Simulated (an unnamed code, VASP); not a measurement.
Two plane-wave programs on Os

The input POSCAR:

```
Os
1.0
    2.7393806551      0.0000000000      0.0000000000
   -1.3696903275      2.3723732379      0.0000000000
    0.0000000000      0.0000000000      4.3138178725
Os
2
Direct
    0.3333333333      0.6666666667      0.2500000000
    0.6666666667      0.3333333333      0.7500000000
```

Contents of INCAR.step1:

```
SYSTEM = Os
PREC     = Accurate       ! precision mode
ENCUT    = 620            ! plane-wave cutoff, eV
ISMEAR   = 1              ! smearing method
SIGMA    = 0.6            ! smearing width, eV
LREAL    = .False.        ! projectors in reciprocal space
LASPH    = .True.         ! aspherical terms in the spheres
NELM     = 120            ! most SCF steps
NBANDS   = 23             ! bands
GGA      = PE             ! functional
ALGO     = Normal         ! electronic algorithm
EDIFF    = 1E-5           ! SCF threshold, eV
LWAVE    = .True.         ! write WAVECAR
LCHARG   = .False.        ! write CHGCAR
GGA_COMPAT= .False.
```

INCAR.step2

```
SYSTEM = Os
PREC     = Accurate       ! precision mode
ENCUT    = 620            ! plane-wave cutoff, eV
EDIFF    = 1E-6           ! SCF threshold, eV
ISMEAR   = 1              ! smearing method
SIGMA    = 0.6            ! smearing width, eV
LREAL    = .False.        ! projectors in reciprocal space
LASPH    = .True.         ! aspherical terms in the spheres
NELM     = 120            ! most SCF steps
ALGO     = Normal         ! electronic algorithm
ISIF     = 2              ! what is computed and relaxed
LWAVE    = .False.        ! write WAVECAR
LCHARG   = .False.        ! write CHGCAR
METAGGA  = R2SCAN         ! meta-GGA
LMIXTAU  = .True.       
NBANDS   = 23             ! bands
ISTART   = 1            
GGA_COMPAT= .False.
```

Contents of KPOINTS:

```
regular mesh
0
Gamma
  13 13 7
  0 0 0
```

Input for the unnamed code:

```yaml
crystal:
  lattice:
    - [2.7393806551, 0.0, 0.0]
    - [-1.3696903275, 2.3723732379, 0.0]
    - [0.0, 0.0, 4.3138178725]
  atoms:
    - { symbol: Os, position: [0.3333333333, 0.6666666667, 0.25] }
    - { symbol: Os, position: [0.6666666667, 0.3333333333, 0.75] }
hamiltonian:
  xc: r2scan
  pseudopotentials:
    kind: paw
    paw:
      Os: "pseudopotentials/Os.paw"
basis:
  ecutwfc: 500
  fft_grid_basis: typed
kpoints:
  mp_grid: { grid: [13, 13, 7], shift: [0, 0, 0] }
magnetization:
  spin_polarized: false
scf:
  occupations: { method: methfessel_paxton, width: 0.6 }
  lower_state_search: "off"
output:
  stress: true
```

Alike in both runs: task single point; functional r2SCAN; k mesh 13 × 13 × 7; occupations methfessel-paxton of order 1, width 0.6 eV; no spin polarisation.

|  | VASP | unnamed code |
| --- | --- | --- |
| version | VASP 6.6.1 | unnamed code |
| potentials or method | VASP PAW PBE potentials, release 64 (Os_sv_GW) | plane waves (500 eV) with PAW, scalar-relativistic |
| plane-wave cutoff (eV) | 620 | 500 |
| valence electrons in the cell | 32 | 32 |

|  | VASP | unnamed code | unnamed code less VASP |
| --- | --- | --- | --- |
| pressure (GPa) | -0.9 | -0.2 | +0.76 |
| traceless stress, the component that is largest in VASP (GPa) | 0.07 | 0.07 | -0.004 |

VASP's potentials were made for PBE, not for r2SCAN.

Neither program's run includes spin-orbit coupling.

Run times:

|  | unnamed code | VASP |
| --- | --- | --- |
| wall time | 2.5 s | not given |
| run on | 2 threads | 1 core |
| processor | Arm Neoverse V2 | Intel Xeon Platinum 8259CL (Skylake/Cascade Lake) |
| launch command | `dft run input.yaml --threads 2 --pin off --max-ram 5120MiB --backend cpu --events-out ev --progress --plain --runs-dir out` | `mpirun -np 1 vasp_std > vasp.out` |

Each run was timed once on a host shared with other jobs, which can slow it. A time includes anything else that the run computed. The unnamed code was a development build. These times show the scale of the cost.
